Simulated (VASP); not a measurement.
# Ti3Al (P-6m2) in VASP: relaxation of cell and atoms with LDA

Aim: the relaxation of cell and atoms of Ti3Al with LDA.

Program: VASP 6.6.1. These are calculated values, not measurements. Logs are shortened: lines on timing, memory, paths and dates and some standing lists are left out, and cuts for length are marked.

### Step 1. The cell of the first run

It takes space group P-6m2 (No. 187, hexagonal). The conventional cell has a = 2.928 Å, b = 2.928 Å, c = 9.226 Å, α = 90.00°, β = 90.00°, γ = 120.00°. Within 3.8 Å of Ti (site symmetry -6m2) lie 12 Ti at 2.86 to 2.93 Å. Within 3.8 Å of Ti (site symmetry 3m) lie 9 Ti at 2.86 to 2.93 Å and 3 Al at 2.86 Å. Within 3.8 Å of Al (site symmetry -6m2) lie 6 Ti at 2.86 Å and 6 Al at 2.93 Å.

### Step 2. Relaxation of cell and atoms, LDA

Contents of INCAR:

```
SYSTEM = Ti3Al
  ALGO = Normal
  EDIFF = 1E-7
  EDIFFG = -0.02
  ENCUT = 500
  GGA_COMPAT = .False.
  IBRION = 2
  ISIF = 3
  ISMEAR = 1
  LASPH = .True.
  LCHARG = .False.
  LREAL = .False.
  LWAVE = .False.
  NELM = 120
  NELMIN = 4
  NSW = 60
  PREC = Accurate
  SIGMA = 0.02
```

Contents of KPOINTS:

```
k-points
0
Gamma
  8 8 3
  0 0 0
```

Contents of POSCAR:

```
Ti3Al
1.0
    2.9275422200      0.0000000000      0.0000000000
   -1.4637711100      2.5353259400      0.0000000000
    0.0000000000      0.0000000000      9.2263620000
Ti Al
3 1
Direct
    0.6666666667      0.3333333333      0.0000000000
    0.3333333333      0.6666666667      0.7505940000
    0.3333333333      0.6666666667      0.2494060000
    0.6666666667      0.3333333333      0.5000000000
```

Potentials or basis: VASP PAW LDA potentials, release 64 (Ti_sv, Al).

Command:

```bash
$ cat potpaw_LDA.64/Ti_sv/POTCAR potpaw_LDA.64/Al/POTCAR > POTCAR
$ mpirun -np 1 vasp_std > vasp.out
```

OUTCAR:

```text
SYSTEM = Ti3Al
   EDIFF = 1E-7
   EDIFFG = -0.02
   ENCUT = 500
   IBRION = 2
   ISIF = 3
   ISMEAR = 1
   LASPH = .True.
   LREAL = .False.
   NELM = 120
   NELMIN = 4
   NSW = 60
   PREC = Accurate

 ion  position               nearest neighbor table
   1  0.667  0.333  0.000-   2 2.86   3 2.86   2 2.86   3 2.86   2 2.86   3 2.86
   2  0.333  0.667  0.751-   1 2.86   1 2.86   1 2.86   4 2.86   4 2.86   4 2.86
   3  0.333  0.667  0.249-   1 2.86   1 2.86   1 2.86   4 2.86   4 2.86   4 2.86
   4  0.667  0.333  0.500-   2 2.86   3 2.86   2 2.86   3 2.86   2 2.86   3 2.86

  LATTYP: Found a hexagonal cell.
 ALAT       =     2.9275422200
 C/A-ratio  =     3.1515726526

  Lattice vectors:

 A1 = (   2.9275422200,   0.0000000000,   0.0000000000)
 A2 = (  -1.4637711100,   2.5353259400,   0.0000000000)
 A3 = (   0.0000000000,   0.0000000000,   9.2263620000)

Analysis of symmetry for initial positions (statically):
=====================================================================
 Subroutine PRICEL returns:
 Original cell was already a primitive cell.

 Routine SETGRP: Setting up the symmetry group for a
 hexagonal supercell.

 Subroutine GETGRP returns: Found 12 space group operations
 (whereof 12 operations were pure point group operations)
 out of a pool of 24 trial point group operations.

The static configuration has the point symmetry D_3h.

Analysis of symmetry for dynamics (positions and initial velocities):
=====================================================================
 Subroutine PRICEL returns:
 Original cell was already a primitive cell.

 Routine SETGRP: Setting up the symmetry group for a
 hexagonal supercell.

 Subroutine GETGRP returns: Found 12 space group operations
 (whereof 12 operations were pure point group operations)
 out of a pool of 24 trial point group operations.

The dynamic configuration has the point symmetry D_3h.

 Subroutine INISYM returns: Found 12 space group operations
 (whereof 12 operations are pure point group operations),
 and found     1 'primitive' translations

----------------------------------------------------------------------------------------

                                     Primitive cell

  volume of cell :      68.4806

  direct lattice vectors                    reciprocal lattice vectors
     2.927542220  0.000000000  0.000000000     0.341583460  0.197213302  0.000000000
    -1.463771110  2.535325940  0.000000000     0.000000000  0.394426604  0.000000000
     0.000000000  0.000000000  9.226362000     0.000000000  0.000000000  0.108385082

  length of vectors
     2.927542220  2.927542226  9.226362000     0.394426605  0.394426604  0.108385082

  position of ions in fractional coordinates (direct lattice)
     0.666666667  0.333333333  0.000000000
     0.333333333  0.666666667  0.750594000
     0.333333333  0.666666667  0.249406000
     0.666666667  0.333333333  0.500000000

  ion indices of the primitive-cell ions
   primitive index   ion index
                 1           1
                 2           2
                 3           3
                 4           4

----------------------------------------------------------------------------------------

 KPOINTS: k-points

Automatic generation of k-mesh.
 Grid dimensions read from file:
 generate k-points for:    8    8    3

 Generating k-lattice:

  Cartesian coordinates                     Fractional coordinates (reciprocal lattice)
     0.042697932  0.024651663  0.000000000     0.125000000  0.000000000  0.000000000
     0.000000000  0.049303325  0.000000000     0.000000000  0.125000000  0.000000000
     0.000000000  0.000000000  0.036128361     0.000000000  0.000000000  0.333333333

  Length of vectors
     0.049303326  0.049303325  0.036128361

  Shift w.r.t. Gamma in fractional coordinates (k-lattice)
     0.000000000  0.000000000  0.000000000

 Subroutine IBZKPT returns following result:
 ===========================================

 Found     20 irreducible k-points:

 Following reciprocal coordinates:
            Coordinates               Weight
  0.000000  0.000000  0.000000      1.000000
  0.125000  0.000000  0.000000      6.000000
  0.250000  0.000000  0.000000      6.000000
  0.375000  0.000000  0.000000      6.000000
  0.500000  0.000000  0.000000      3.000000
  0.125000  0.125000  0.000000      6.000000
[... 12 lines left out ...]
  0.250000  0.250000  0.333333     12.000000
  0.375000  0.250000  0.333333     12.000000
   k-points           NKPTS =     20   k-points in BZ     NKDIM =     20   number of bands    NBANDS=     23
   number of dos      NEDOS =    301   number of ions     NIONS =      4
   total plane-waves  NPLWV =  40320
   dimension x,y,z NGX =    24 NGY =   24 NGZ =   70
   dimension x,y,z NGXF=    48 NGYF=   48 NGZF=  140
   ions per type =               3   1
   NGX,Y,Z   is equivalent  to a cutoff of  13.63, 13.63, 12.61 a.u.
   NGXF,Y,Z  is equivalent  to a cutoff of  27.26, 27.26, 25.23 a.u.
 SYSTEM =  Ti3Al
   PREC   = accura    normal or accurate (medium, high low for compatibility)
   ISTART =      0    job   : 0-new  1-cont  2-samecut
   ICHARG =      2    charge: 1-file 2-atom 10-const
   ISPIN  =      1    spin polarized calculation?
   LNONCOLLINEAR =      F non collinear calculations
   LSORBIT =      F    spin-orbit coupling
   LASPH  =      T    aspherical Exc in radial PAW
   ENCUT  =  500.0 eV  36.75 Ry    6.06 a.u.   5.34  5.34 16.82*2*pi/ulx,y,z
   NELM   =    120;   NELMIN=  4; NELMDL= -5     # of ELM steps
   EDIFF  = 0.1E-06   stopping-criterion for ELM
   LREAL  =      F    real-space projection
   EDIFFG = -.2E-01   stopping-criterion for IOM
   NSW    =     60    number of steps for IOM
   IBRION =      2    ionic relax: 0-MD 1-quasi-New 2-CG
   NFREE  =      1    steps in history (QN), initial steepest desc. (CG)
   ISIF   =      3    stress and relaxation
   ISYM   =      2    0-nonsym 1-usesym 2-fastsym
   POTIM  = 0.5000    time-step for ionic-motion
   TEBEG  =    0.0;   TEEND  =   0.0 temperature during run
   PSTRESS=    0.0 pullay stress
   NELECT =      39.0000    total number of electrons
   NUPDOWN=      -1.0000    fix difference up-down
   EMIN   =  10.00;   EMAX   =-10.00  energy-range for DOS
   EFERMI =   0.00;   METHOD = LEGACY
   ISMEAR =     1;   SIGMA  =   0.02  broadening in eV -4-tet -1-fermi 0-gaus
   EFERMI_NEDOS =   21; number of points for ismear=-14 and -15
   IALGO  =     38    algorithm
   IMIX   =      4    mixing-type and parameters
     AMIX     =   0.40;   BMIX     =  1.00
     AMIX_MAG =   1.60;   BMIX_MAG =  1.00
  volume/ion in A,a.u.               =      17.12       115.53
  Fermi-wavevector in a.u.,A,eV,Ry     =   1.356981  2.564323 25.053746  1.841398
  Thomas-Fermi vector in A             =   2.483938
   LORBIT       =      0    0 simple, 1 ext, 2 COOP (PROOUT), +10 PAW based schemes
   GGA     = CA    functional components
   LHFCALC =     F    Hartree Fock is set to
   AEXX    =    0.0000 exact exchange contribution
   IVDW    =     0    specifies the selected vdW correction
   LEPSILON=     F    determine dielectric tensor
   LRPA    =     F    only Hartree local field effects (RPA)
 conjugate gradient relaxation of ions
 non-spin polarized calculation
 Methfessel and Paxton  Order N= 1 SIGMA  =   0.02
  energy-cutoff  :      500.00
  volume of cell :       68.48
 maximum number of plane-waves:      1761
 NGX is ok and might be reduce to    24

--------------------------------------- Ionic step        1  -------------------------------------------

 number of electron      38.9999989 magnetization

 Free energy of the ion-electron system (eV)
  ---------------------------------------------------
  ext. energy  EPLUGINS =         0.00000000
  ---------------------------------------------------
  free energy    TOTEN  =       -30.22964962 eV

  energy without entropy =      -30.22904980  energy(sigma->0) =      -30.22944968

------------------------ aborting loop because EDIFF is reached ----------------------------------------

  FORCE on cell =-STRESS in cart. coord.  units (eV):
  Direction    XX          YY          ZZ          XY          YZ          ZX
  --------------------------------------------------------------------------------------
  -------------------------------------------------------------------------------------
  Total       -2.9602150     -2.9602151     -3.3680759      0.0000000      0.0000000      0.0000000
  in kB      -69.2574324    -69.2574328    -78.7997770      0.0000000      0.0000000      0.0000000
  external PRESSURE =     -72.4382141 kB  Pullay stress =       0.0000000 kB

 VOLUME and BASIS-vectors are now :
 -----------------------------------------------------------------------------
  energy-cutoff  :      500.00
  volume of cell :       68.48
      direct lattice vectors                 reciprocal lattice vectors
     2.927542220  0.000000000  0.000000000     0.341583460  0.197213302  0.000000000
    -1.463771110  2.535325940  0.000000000     0.000000000  0.394426604  0.000000000
     0.000000000  0.000000000  9.226362000     0.000000000  0.000000000  0.108385082
[... 229 lines left out ...]
 POSITION                                       TOTAL-FORCE (eV/Angst)
 -----------------------------------------------------------------------------------
      1.43369      0.82774     -0.00000        -0.000000      0.000000      0.000000
     -0.00000      1.65548      6.78867         0.000000     -0.000000      0.002303
     -0.00000      1.65548      2.23216         0.000000      0.000000     -0.002303
      1.43369      0.82774      4.51041        -0.000000      0.000000      0.000000
 -----------------------------------------------------------------------------------
    total drift:                                0.000000     -0.000000      0.000000

  FREE ENERGIE OF THE ION-ELECTRON SYSTEM (eV)
  ---------------------------------------------------
  free  energy   TOTEN  =       -30.3375225618 eV

  energy  without entropy=      -30.3369327045  energy(sigma->0) =      -30.33732594

--------------------------------------- Ionic step        8  -------------------------------------------

 number of electron      39.0000005 magnetization

 Free energy of the ion-electron system (eV)
  ---------------------------------------------------
  ext. energy  EPLUGINS =         0.00000000
  ---------------------------------------------------
  free energy    TOTEN  =       -30.33756285 eV

  energy without entropy =      -30.33697705  energy(sigma->0) =      -30.33736758

 E-fermi :   8.4111     XC(G=0): -11.7441

 val. band max:        8.4083583843   @ k =   0.2500   0.1250   0.3333
 cond. band min:       8.4625006239   @ k =   0.2500   0.2500   0.0000
 fundamental gap:      0.0541422396
 Fermi energy:         8.4111483245

 k-point     1 :       0.0000    0.0000    0.0000
  band No.  band energies     occupation
      1     -47.4641      2.00000
      2     -47.3994      2.00000
      3     -47.3076      2.00000
      4     -24.4619      2.00000
      5     -24.1387      2.00000
      6     -23.7546      2.00000
[... 15 lines left out ...]
     22       9.3683      0.00000
     23       9.3683      0.00000
[... 514 lines left out ...]
 POSITION                                       TOTAL-FORCE (eV/Angst)
 -----------------------------------------------------------------------------------
      1.43303      0.82736      9.02030         0.000000      0.000000      0.000000
     -0.00000      1.65472      6.78795        -0.000000     -0.000000      0.003912
     -0.00000      1.65472      2.23235        -0.000000      0.000000     -0.003912
      1.43303      0.82736      4.51015         0.000000     -0.000000      0.000000
 -----------------------------------------------------------------------------------
    total drift:                                0.000000     -0.000000     -0.000000

  FREE ENERGIE OF THE ION-ELECTRON SYSTEM (eV)
  ---------------------------------------------------
  free  energy   TOTEN  =       -30.3375628470 eV

  energy  without entropy=      -30.3369770528  energy(sigma->0) =      -30.33736758

 reached required accuracy - stopping structural energy minimisation
```

Wall time 4 min (1 thread of Intel Xeon 8481C, shared host); peak memory 0.18 GiB.

Results:

```
Free energy                           : -30.3376 eV
Relaxed volume                        : 16.04 Å³/atom
Relaxed cell                          : a = 2.866 Å, b = 2.866 Å, c = 9.020 Å, α = 90.00°, β = 90.00°, γ = 120.00°
Space group after relaxing (to 0.1 Å) : P-6m2 (No. 187)
Energy gained by relaxing             : 27.0 meV/atom
Ionic steps                           : 8
Pressure after relaxing               : -0.1 GPa
Largest force after relaxing          : 0.004 eV/Å
Band gap on the k mesh                : zero (an odd number of electrons rules out a gap without spin polarisation)
```

Forces in eV/Å, atoms in the order of the input:
```
Ti   0.000  0.000  0.000
Ti   0.000  0.000  0.004
Ti   0.000  0.000 -0.004
Al   0.000  0.000  0.000
```

Step by step:
```tsv
step	energy change (eV)	largest force (eV/Å)	pressure (GPa)	volume (Å³)
1	0.0000	0.1933	-7.24	68.48
2	-0.0497	0.0234	6.29	61.09
3	-0.1063	0.1218	0.03	64.08
4	-0.1063	0.1193	0.20	63.99
5	-0.1073	0.0653	0.21	64.00
6	-0.1077	0.0087	0.22	64.00
7	-0.1079	0.0023	-0.20	64.23
8	-0.1079	0.0039	-0.10	64.17
```

Final structure:
```yaml
crystal:
  lattice:
    - [2.86605, 0.00000, 0.00000]
    - [-1.43303, 2.48208, 0.00000]
    - [0.00000, 0.00000, 9.02030]
  atoms:
    - { symbol: Ti, position: [0.66667, 0.33333, 0.00000] }
    - { symbol: Ti, position: [0.33333, 0.66667, 0.75252] }
    - { symbol: Ti, position: [0.33333, 0.66667, 0.24748] }
    - { symbol: Al, position: [0.66667, 0.33333, 0.50000] }
```

Levels at points of the mesh, in eV from the Fermi level:
```csv
k point,band 18,band 19,band 20,band 21,band 22,band 23
"(0.00, 0.00, 0.00)",0.74,0.86,0.87,0.87,0.96,0.96
"(0.50, 0.00, 0.00)",-1.28,-0.62,-0.27,0.91,1.17,1.32
```

The gap in the log of VASP goes by the Fermi energy; the results here count the filled bands.